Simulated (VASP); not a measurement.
Input of a VASP 6.6.1 run:

Contents of INCAR:

```
PREC = Accurate
ENCUT = 520
EDIFF = 1E-7
ISMEAR = -1
SIGMA = 0.1
LREAL = F
LASPH = T
NELM = 100
ALGO = Normal
ISIF = 2
LWAVE = F
LCHARG = T
GGA = PE
LELF = T
LVHAR = T
NBANDS = 9
```

File KPOINTS:

```
regular mesh
0
Gamma
  17 17 17
```

The input POSCAR:

```
Mg
1.0
   -2.3488585068      2.3488585068      1.2715586931
    2.3488585068     -2.3488585068      1.2715586931
    2.3488585068      2.3488585068     -1.2715586931
Mg
2
Direct
   -0.3750000000     -0.1250000000     -0.2500000000
    0.3750000000      0.1250000000      0.2500000000
```

Potentials or basis: VASP PAW PBE potentials, release 64 (Mg).

Launch:

```console
$ cat potpaw_PBE.64/Mg/POTCAR > POTCAR
$ mpirun -np 1 vasp_std > vasp.out
```

Problem. Estimate the band gap on the k mesh.

Solution. Zero (bands 2 and 3 overlap by 7.01 eV).

Problem. Predict the pressure.

Solution. 50.4 GPa.

Stress tensor (GPa, compression positive):
```
50.40  0.00  0.00
 0.00 50.40  0.00
 0.00  0.00 50.53
```

Caveat: the cell stands under pressure.

The PBE single point behind this (2 atoms in its input) took 43 s (wall time) on one MPI rank of AMD EPYC 9R45 (Zen 5). The host was shared with other jobs.
